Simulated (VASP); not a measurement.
The system is TaN.

```
Ta N
1.0
     0.00000    2.17900    2.17900
     2.17900    0.00000    2.17900
     2.17900    2.17900    0.00000
Ta N
1 1
Direct
  0.50000 0.50000 0.50000
  0.00000 0.00000 0.00000
```

| Quantity | Value |
| --- | --- |
| Program | VASP 6.6.1 |
| Task | relaxation of cell and atoms |
| Functional | PBEsol |
| Potentials or basis | VASP PAW PBE potentials, release 64 (Ta_pv, N) |
| Cutoff | 600 eV |
| k mesh | 13 × 13 × 13 |
| Occupations | methfessel-paxton, width 0.1 eV |
| Spin | no spin polarisation |

At the start: pressure 5.3 GPa; volume 10.35 Å³/atom.

Question: Where does the relaxation end?

Answer: Over 3 steps the energy falls by 2.4 meV/atom and the volume is 10.50 Å³/atom (+1.5 %); space group Fm-3m (No. 225, to 0.1 Å) before and after.

Step by step:
```
step  energy change (eV)  largest force (eV/Å)  pressure (GPa)  volume (Å³)
   1              0.0000                0.0000            5.31        20.69
   2              0.0229                0.0000          -11.56        21.74
   3             -0.0049                0.0000           -0.06        21.00
```

Final structure:
```
CELL_PARAMETERS angstrom
0.00000 2.18959 2.18959
2.18959 0.00000 2.18959
2.18959 2.18959 0.00000
ATOMIC_POSITIONS crystal
Ta 0.50000 0.50000 0.50000
N 0.00000 0.00000 0.00000
```

Caveat: the highest band is partly filled, so the run has too few bands; the PAW data sets were made with another functional, which shifts forces and pressure a little.

Cost: the PBEsol cell relaxation behind this (2 atoms in its input) took 59 s (wall time) on one MPI rank of Intel Xeon 8481C. The command was `mpirun -np 1 vasp_std > vasp.out`. The host was shared with other jobs.
